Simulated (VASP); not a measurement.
# Mo2W3: single point with PBE

The system is Mo2W3.

```
Mo W
1.0
     4.37358    0.00000    0.00000
    -2.18679    3.78763    0.00000
     0.00000    0.00000    5.38683
Mo W
2 3
Direct
  0.66667 0.33333 0.82934
  0.33333 0.66667 0.17066
  0.66667 0.33333 0.34179
  0.33333 0.66667 0.65821
  0.00000 0.00000 0.00000
```

The cell was generated, and may not be a known phase.

- Program: VASP 6.6.1
- Task: single point
- Functional: PBE
- Potentials or basis: VASP PAW PBE potentials, release 64 (Mo_sv, W_sv)
- Cutoff: 500 eV
- k mesh: 5 × 5 × 3
- Occupations: gaussian, width 0.2 eV
- Spin: no spin polarisation

```
Pressure               : 0.4 GPa
Largest force          : 0.004 eV/Å
Band gap on the k mesh : zero (bands 35 and 36 overlap by 0.40 eV)
```

Forces on the atoms (eV/Å):
```
Mo   0.000  0.000  0.000
Mo   0.000  0.000  0.000
W    0.000  0.000 -0.004
W    0.000  0.000  0.004
W    0.000  0.000  0.000
```

Levels at points of the mesh, in eV from the Fermi level:
```csv
k point,band 31,band 32,band 33,band 34,band 35,band 36,band 37,band 38,band 39,band 40
"(0.00, 0.00, 0.00)",-2.01,-1.86,-1.86,-1.15,-1.15,1.41,1.41,1.89,2.66,2.66
```

Run time: 40 s on 1 thread of AMD EPYC 7R43 64-Core Processor (Zen 3), with other jobs on the host, peak memory 0.17 GiB.

Caveat: the k points lie up to 0.39 Å⁻¹ apart; spin-orbit coupling is left out, which moves the levels of the heavy elements.
